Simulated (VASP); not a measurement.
The system is HfMo2.

```
CELL_PARAMETERS angstrom
0.00000 3.77750 3.77750
3.77750 0.00000 3.77750
3.77750 3.77750 0.00000
ATOMIC_POSITIONS crystal
Hf 0.00000 0.00000 0.00000
Hf 0.25000 0.25000 0.25000
Mo 0.62500 0.62500 0.62500
Mo 0.12500 0.62500 0.62500
Mo 0.62500 0.62500 0.12500
Mo 0.62500 0.12500 0.62500
```

| Item | Value |
| --- | --- |
| Program | VASP 6.6.1 |
| Task | relaxation of cell and atoms |
| Functional | LDA |
| Potentials or basis | VASP PAW LDA potentials, release 64 (Hf_pv, Mo_sv) |
| Cutoff | 500 eV |
| k mesh | 5 × 5 × 5 |
| Occupations | methfessel-paxton, width 0.2 eV |
| Spin | no spin polarisation |

At the start: pressure -8.8 GPa; volume 17.97 Å³/atom.

Problem. How do energy, volume and symmetry change on relaxing?

Solution. Over 4 steps the energy falls by 21.7 meV/atom and the volume is 17.21 Å³/atom (-4.2 %); space group Fd-3m (No. 227, to 0.1 Å) before and after.

Step by step:
```
step  energy change (eV)  largest force (eV/Å)  pressure (GPa)  volume (Å³)
   1              0.0000                0.0000           -8.82       107.81
   2              0.6871                0.0000           28.06        93.10
   3             -0.1298                0.0000           -0.37       103.42
   4             -0.1300                0.0000           -0.04       103.27
```

Final structure:
```xyz
6
Lattice="0.0000 3.7237 3.7237 3.7237 0.0000 3.7237 3.7237 3.7237 0.0000" Properties=species:S:1:pos:R:3 pbc="T T T"
Hf    7.4474    3.7237    3.7237
Hf    1.8619    1.8619    1.8619
Mo    4.6546    4.6546    4.6546
Mo    4.6546    2.7928    2.7928
Mo    2.7928    2.7928    4.6546
Mo    2.7928    4.6546    2.7928
```

Cost: the LDA cell relaxation behind this (6 atoms in its input) took 1.9 min on one MPI rank of Intel Xeon Platinum 8488C (Sapphire Rapids). Launch command: `mpirun -np 1 vasp_std > vasp.out`. The host was shared with other jobs, which can slow a run.
